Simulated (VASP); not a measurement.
# Hf4H3 in VASP: a series of runs, part 2 of 2

VASP 6.6.1.

## Step 3: Single point, PBE

This run uses another cell than the first one, of 21.69 Å³/atom.

INCAR

```
SYSTEM = Hf4H3
ALGO     = Normal         ! electronic algorithm
EDIFF    = 1E-6           ! SCF threshold, eV
ENCUT    = 500            ! plane-wave cutoff, eV
GGA      = PE             ! functional
GGA_COMPAT= .FALSE.      
ISIF     = 2              ! what is computed and relaxed
ISMEAR   = 0              ! smearing method
LASPH    = .TRUE.         ! aspherical terms in the spheres
LCHARG   = .FALSE.        ! write CHGCAR
LREAL    = .FALSE.        ! projectors in reciprocal space
LWAVE    = .FALSE.        ! write WAVECAR
NBANDS   = 30             ! bands
NELM     = 120            ! most SCF steps
PREC     = Accurate       ! precision mode
SIGMA    = 0.2            ! smearing width, eV
```

KPOINTS

```
k-points
0
G
  3 3 4
  0 0 0
```

POSCAR

```
Hf4H3
1.0
    7.2615330807      0.0000000000      0.0000000000
    0.0000000000      7.2615330807      0.0000000000
    0.0000000000      0.0000000000      2.8787944556
Hf H
4 3
Direct
    0.2152483768      0.5000000000      0.5000000000
    0.7847516232      0.5000000000      0.5000000000
    0.5000000000      0.2152483768      0.5000000000
    0.5000000000      0.7847516232      0.5000000000
    0.5000000000      0.0000000000      0.0000000000
    0.0000000000      0.5000000000      0.0000000000
    0.5000000000      0.5000000000      0.5000000000
```

Potentials or basis: VASP PAW PBE potentials, release 64 (Hf_pv, H).

Launch:

```console
cat potpaw_PBE.64/Hf_pv/POTCAR potpaw_PBE.64/H/POTCAR > POTCAR
mpirun -np 1 vasp_std > vasp.out
```

OUTCAR:

```text
SYSTEM = Hf4H3
   EDIFF = 1E-6
   ENCUT = 500
   GGA = PE
   ISIF = 2
   ISMEAR = 0
   LASPH = .TRUE.
   LREAL = .FALSE.
   NELM = 120
   PREC = Accurate

 ion  position               nearest neighbor table
   1  0.215  0.500  0.500-   7 2.07   6 2.12   6 2.12   4 2.92   3 2.92   2 3.13
   2  0.785  0.500  0.500-   7 2.07   6 2.12   6 2.12   4 2.92   3 2.92   1 3.13
   3  0.500  0.215  0.500-   7 2.07   5 2.12   5 2.12   2 2.92   1 2.92   4 3.13
   4  0.500  0.785  0.500-   7 2.07   5 2.12   5 2.12   2 2.92   1 2.92   3 3.13
   5  0.500  0.000  0.000-   3 2.12   4 2.12   3 2.12   4 2.12
   6  0.000  0.500  0.000-   1 2.12   2 2.12   1 2.12   2 2.12
[... 491 lines left out ...]
  Total       -0.2143313     -0.2143313     -0.2652702      0.0000000     -0.0000000      0.0000000
  in kB       -2.2621890     -2.2621890     -2.7998302      0.0000000     -0.0000000      0.0000000
  external PRESSURE =      -2.4414027 kB  Pullay stress =       0.0000000 kB

 VOLUME and BASIS-vectors are now :
 -----------------------------------------------------------------------------
  energy-cutoff  :      500.00
  volume of cell :      151.80
      direct lattice vectors                 reciprocal lattice vectors
     7.261533081  0.000000000  0.000000000     0.137711966  0.000000000  0.000000000
     0.000000000  7.261533081  0.000000000     0.000000000  0.137711966  0.000000000
     0.000000000  0.000000000  2.878794456     0.000000000  0.000000000  0.347367627

 POSITION                                       TOTAL-FORCE (eV/Angst)
 -----------------------------------------------------------------------------------
      1.56303      3.63077      1.43940        -0.027969     -0.000000      0.000000
      5.69850      3.63077      1.43940         0.027969     -0.000000      0.000000
      3.63077      1.56303      1.43940        -0.000000     -0.027969      0.000000
      3.63077      5.69850      1.43940        -0.000000      0.027969     -0.000000
      3.63077      0.00000      0.00000         0.000000     -0.000000      0.000000
      0.00000      3.63077      0.00000         0.000000     -0.000000      0.000000
      3.63077      3.63077      1.43940         0.000000     -0.000000      0.000000
 -----------------------------------------------------------------------------------
    total drift:                                0.000000     -0.000000      0.000000

  FREE ENERGIE OF THE ION-ELECTRON SYSTEM (eV)
  ---------------------------------------------------
  free  energy   TOTEN  =       -45.3785032078 eV

  energy  without entropy=      -45.2536286567  energy(sigma->0) =      -45.31606593
```

stdout:

```text
POSCAR found type information on POSCAR HfH
 POSCAR found :  2 types and       7 ions
 scaLAPACK will be used
 LDA part: xc-table for (Slater+PW92), standard interpolation
 POSCAR, INCAR and KPOINTS ok, starting setup
 FFT: planning ... GRIDC
 FFT: planning ... GRID_SOFT
 FFT: planning ... GRID
 WAVECAR not read
 entering main loop
```

Run time: 67 s. Hardware: 1 thread of Intel Xeon (Emerald Rapids), shared host; peak memory 0.25 GiB.

What came out:

```
Free energy            : -45.3785 eV
Pressure               : -0.2 GPa
Largest force          : 0.028 eV/Å
Band gap on the k mesh : zero (an odd number of electrons rules out a gap without spin polarisation)
```

Forces on the atoms (eV/Å):
```
Hf  -0.028  0.000  0.000
Hf   0.028  0.000  0.000
Hf   0.000 -0.028  0.000
Hf   0.000  0.028  0.000
H    0.000  0.000  0.000
H    0.000  0.000  0.000
H    0.000  0.000  0.000
```

Levels at points of the mesh, in eV from the Fermi level:
```tsv
k point	band 18	band 19	band 20	band 21	band 22	band 23	band 24	band 25	band 26	band 27
(0.00, 0.00, 0.00)	-2.18	-1.11	-0.61	-0.61	-0.53	-0.06	0.06	0.06	2.90	3.00
(0.00, 0.00, 0.50)	-1.19	-1.04	-0.19	0.41	0.41	0.44	1.20	1.27	1.27	2.03
```

Caveat: the k points lie up to 0.55 Å⁻¹ apart, too coarse for converged energies and pressures of a metal; spin-orbit coupling is left out, which moves the levels of the heavy elements; an odd number of electrons without spin polarisation forces a metal; a magnetic or distorted state may lie lower.

## Step 4: Single point, PBE

This run uses another cell than the first one, of 14.63 Å³/atom.

INCAR

```
SYSTEM = Hf4H3
  PREC = Accurate
  ENCUT = 500
  EDIFF = 1E-6
  ISMEAR = 0
  SIGMA = 0.2
  LREAL = .FALSE.
  LASPH = .TRUE.
  NELM = 120
  ALGO = Normal
  ISIF = 2
  LWAVE = .FALSE.
  LCHARG = .TRUE.
  GGA = PE
  LELF = .TRUE.
  LVHAR = .TRUE.
  NBANDS = 30
  GGA_COMPAT = .FALSE.
```

KPOINTS

```
regular mesh
0
G
  3 3 4
  0 0 0
```

POSCAR

```
Hf4H3
1.0
    5.9115443525      0.0000000000      0.0000000000
    0.0000000000      5.9115443525      0.0000000000
    0.0000000000      0.0000000000      2.9311252710
Hf H
4 3
Direct
    0.7501509517      0.7501509517      0.0000000000
    0.2498490483      0.2498490483      0.0000000000
    0.2498490483      0.7501509517      0.0000000000
    0.7501509517      0.2498490483      0.0000000000
    0.0000000000      0.0000000000      0.5000000000
    0.5000000000      0.5000000000      0.2289796512
    0.5000000000      0.5000000000      0.7710203488
```

Launch:

```console
cat potpaw_PBE.64/Hf_pv/POTCAR potpaw_PBE.64/H/POTCAR > POTCAR
mpirun -np 1 vasp_std > vasp.out
```

Wall time 31 s (1 thread of Intel Xeon 8481C, shared host); peak memory 0.23 GiB.

Results (log left out):

```yaml
Free_energy: -45.8026 eV
Pressure: 0.1 GPa
Largest_force: 0.039 eV/Å
Band_gap_on_the_k_mesh: zero (an odd number of electrons rules out a gap without spin polarisation)
```

Forces on the atoms (eV/Å):
```
Hf  -0.027 -0.027  0.000
Hf   0.027  0.027  0.000
Hf   0.027 -0.027  0.000
Hf  -0.027  0.027  0.000
H    0.000  0.000  0.000
H    0.000  0.000  0.026
H    0.000  0.000 -0.026
```

Stress tensor (GPa, compression positive):
```
 0.32  0.00  0.00
 0.00  0.32  0.00
 0.00  0.00 -0.41
```

Levels at points of the mesh, in eV from the Fermi level:
| k point | band 20 | band 21 | band 22 | band 23 | band 24 | band 25 |
| --- | --- | --- | --- | --- | --- | --- |
| (0.00, 0.00, 0.00) | -0.98 | -0.75 | -0.75 | -0.18 | 1.06 | 2.45 |
| (0.00, 0.00, 0.50) | -0.98 | -0.98 | -0.60 | 0.24 | 2.58 | 2.58 |

Caveat: the k points lie up to 0.54 Å⁻¹ apart, too coarse for converged energies and pressures of a metal; spin-orbit coupling is left out, which moves the levels of the heavy elements; an odd number of electrons without spin polarisation forces a metal; a magnetic or distorted state may lie lower.

## Step 5: The runs side by side

| cell | k mesh | gap on the mesh (eV) | pressure (GPa) | largest force (eV/Å) |
| --- | --- | --- | --- | --- |
| a = 3.247, b = 5.794, c = 5.824 Å, 7 atoms, atomic positions A | 5 × 3 × 3 | none | -0.4 | 0.07 |
| a = 7.262, b = 7.262, c = 2.879 Å, 7 atoms, atomic positions B | 3 × 3 × 4 | none | -0.2 | 0.03 |
| a = 5.912, b = 5.912, c = 2.931 Å, 7 atoms, atomic positions C | 3 × 3 × 4 | none | 0.1 | 0.04 |

Alike in all rows: task single point; level PBE; potentials or basis VASP PAW PBE potentials, release 64 (Hf_pv, H); no spin polarisation; cutoff (eV) 500; smearing gaussian 0.2 eV.

Caveats: all runs use coarse meshes; spin-orbit coupling is left out, which moves the levels of the heavy elements; an odd number of electrons without spin polarisation forces a metal; a magnetic or distorted state may lie lower.

Total energies depend on the potentials used, so only differences within one code and one set of settings carry meaning.
